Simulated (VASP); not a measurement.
Set up this calculation in VASP 6.6.1, as the native input.

```
Task                   : single point
Functional             : PBEsol
Dispersion             : D4
Potentials or basis    : VASP PAW PBE potentials, release 64 (Zn, S, Mo_sv)
Cutoff                 : 400 eV
k mesh                 : 6 × 6 × 1
Occupations            : methfessel-paxton, width 0.1 eV
Spin                   : no spin polarisation
Dipole correction      : yes
Further INCAR settings : ALGO = Normal; EDIFF = 1e-06; NBANDS = 127; NELMDL = -8
```

The structure of Zn4MoS2 (an interface model) lies in POSCAR:

```
Zn4MoS2
1.0
    0.0000000285      5.4129528520      0.0000000000
   -4.6877546935     -2.7064764013      0.0000000000
    0.0000000000      0.0000000000     24.7800028513
Zn S Mo
12 6 3
Direct
    0.1666666667      0.3333333333      0.2824858432
    0.1666666667      0.8333333333      0.2824858432
    0.6666666667      0.3333333333      0.2824858432
    0.6666666667      0.8333333333      0.2824858432
    0.3316045352      0.6641700133      0.3763870613
    0.3358299867      0.1674345219      0.3763870613
    0.8325654781      0.6683954648      0.3763870613
    0.8333333333      0.1666666667      0.3768499218
    0.1668171790      0.3365381083      0.4715559686
    0.1666666667      0.8333333333      0.4678904300
    0.6634618917      0.3302790707      0.4715559686
    0.6697209293      0.8331828210      0.4715559686
    0.8324438229      0.8334046169      0.5838257522
    0.5009607939      0.1675561771      0.5838257522
    0.1665953831      0.4990392061      0.5838257522
    0.8330264391      0.8333499102      0.7102253012
    0.5003234710      0.1669735609      0.7102253012
    0.1666500898      0.4996765290      0.7102253012
    0.1666774660      0.1664140064      0.6472279118
    0.8335859936      0.5002634596      0.6472279118
    0.4997365404      0.8333225340      0.6472279118
```

The input as run:

INCAR

```
SYSTEM = Zn4MoS2
PREC = Accurate ; ENCUT = 400
EDIFF = 1E-6 ; ISMEAR = 1
SIGMA = 0.1 ; LREAL = .FALSE.
LASPH = .TRUE. ; NELM = 120
ALGO = Normal ; ISIF = 2
LWAVE = .FALSE. ; LCHARG = .FALSE.
LDIPOL = .TRUE. ; IDIPOL = 3
DIPOL = 0.5 0.5 0.492 ; GGA = PS
IVDW = 13 ; NBANDS = 127
GGA_COMPAT = .FALSE. ; NELMDL = -8
```

KPOINTS

```
Automatic mesh
0
G
  6 6 1
  0 0 0
```

Potentials or basis: VASP PAW PBE potentials, release 64 (Zn, S, Mo_sv).

Command:

```bash
$ cat potpaw_PBE.64/Zn/POTCAR potpaw_PBE.64/S/POTCAR potpaw_PBE.64/Mo_sv/POTCAR > POTCAR
$ mpirun -np 1 vasp_std > vasp.out
```

It gave:

```yaml
Largest_force: 0.020 eV/Å
Band_gap_on_the_k_mesh: zero (bands 111 and 112 overlap by 0.86 eV)
Dispersion_energy_per_atom: -0.180 eV
```

Caveat: the PAW data sets were made with another functional, which shifts forces and pressure a little.

Run time: 27 min on 1 thread of AMD EPYC 7R43 64-Core Processor (Zen 3), with other jobs on the host, peak memory 0.64 GiB.
